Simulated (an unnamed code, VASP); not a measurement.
# Si: VASP beside the unnamed code

File INCAR:

```
SYSTEM = Si
PREC     = Accurate       ! precision mode
ENCUT    = 520            ! plane-wave cutoff, eV
EDIFF    = 1E-6           ! SCF threshold, eV
ISMEAR   = 0              ! smearing method
SIGMA    = 0.15           ! smearing width, eV
LREAL    = .False.        ! projectors in reciprocal space
LASPH    = .True.         ! aspherical terms in the spheres
NELM     = 80             ! most SCF steps
ALGO     = Fast           ! electronic algorithm
ISIF     = 2              ! what is computed and relaxed
LWAVE    = .False.        ! write WAVECAR
LCHARG   = .False.        ! write CHGCAR
NBANDS   = 26             ! bands
```

The input KPOINTS:

```
regular mesh
0
Gamma
  12 12 12
  0 0 0
```

POSCAR

```
Si
1.0
    4.2866666881      2.4749081663      1.7102369167
   -4.2866666881      2.4749081663      1.7102369167
    0.0000000000     -4.9498163326      1.7102369167
Si
8
Direct
    0.0230438192      0.7214117077      0.5254377641
    0.9769561808      0.2785882923      0.4745622359
    0.7155636601      0.7155636601      0.7155636601
    0.2785882923      0.4745622359      0.9769561808
    0.4745622359      0.9769561808      0.2785882923
    0.7214117077      0.5254377641      0.0230438192
    0.2844363399      0.2844363399      0.2844363399
    0.5254377641      0.0230438192      0.7214117077
```

Input for the unnamed code:

```yaml
crystal:
  lattice:
    - [4.2866666881, 2.4749081663, 1.7102369167]
    - [-4.2866666881, 2.4749081663, 1.7102369167]
    - [0.0, -4.9498163326, 1.7102369167]
  atoms:
    - { symbol: Si, position: [0.0230438192, 0.7214117077, 0.5254377641] }
    - { symbol: Si, position: [0.9769561808, 0.2785882923, 0.4745622359] }
    - { symbol: Si, position: [0.7155636601, 0.7155636601, 0.7155636601] }
    - { symbol: Si, position: [0.2785882923, 0.4745622359, 0.9769561808] }
    - { symbol: Si, position: [0.4745622359, 0.9769561808, 0.2785882923] }
    - { symbol: Si, position: [0.7214117077, 0.5254377641, 0.0230438192] }
    - { symbol: Si, position: [0.2844363399, 0.2844363399, 0.2844363399] }
    - { symbol: Si, position: [0.5254377641, 0.0230438192, 0.7214117077] }
basis:
  ecutwfc: 420
kpoints:
  mp_grid: { grid: [12, 12, 12] }
hamiltonian:
  xc: lda
scf:
  occupations: { method: gaussian, width: 0.15 }
output:
  forces: true
  stress: true
  eigenvalues: true
  write_density: true
  write_potential: true
  elf: true
  volumetric_format: npy
```

Change from the starting cell: strain -0.080 along x and y, -0.080 along z, atoms carried along.

Alike in both runs: task single point; functional LDA; k mesh 12 × 12 × 12; occupations gaussian, width 0.15 eV; no spin polarisation.

|  | VASP | unnamed code |
| --- | --- | --- |
| version | VASP 6.6.1 | unnamed code |
| potentials or method | VASP PAW LDA potentials, release 64 (Si) | scalar-relativistic, plane waves, PAW |
| plane-wave cutoff (eV) | 520 | 420 |
| valence electrons in the cell | 32 | 32 |

The unnamed code gave:

* gap on the k mesh at the Fermi level (eV): none
* pressure (GPa): 44.9
* traceless stress, the component that is largest in VASP (GPa): 0.09
* rms of the force components (eV/Å): 0.861

**Question.** What did VASP give for the same quantities?

**Answer.** gap on the k mesh at the Fermi level (eV): none; pressure (GPa): 45.1; traceless stress, the component that is largest in VASP (GPa): 0.10; rms of the force components (eV/Å): 0.867.

LDA's correlation is that of Perdew and Zunger in VASP and of Perdew and Wang (1992) in the unnamed code. Atom by atom the forces differ by 0.006 eV/Å (rms over components). A gap of «none» marks a metal or a gap that the smearing closes. Both programs put the cell under a high pressure, so it lies far from rest at this level.

Run times:

- unnamed code: 16 s of wall time on 2 threads of a virtual AMD Turin (Zen 5), started by `dft run input.yaml --threads 2 --pin off --max-ram 5120MiB --backend cpu --events-out ev --progress --plain --runs-dir out`.

Each time is that of a single run on a host shared with other jobs, which can slow it. A run may also have computed things that aren't shown. The unnamed code was a development build. These times show the scale of the cost.
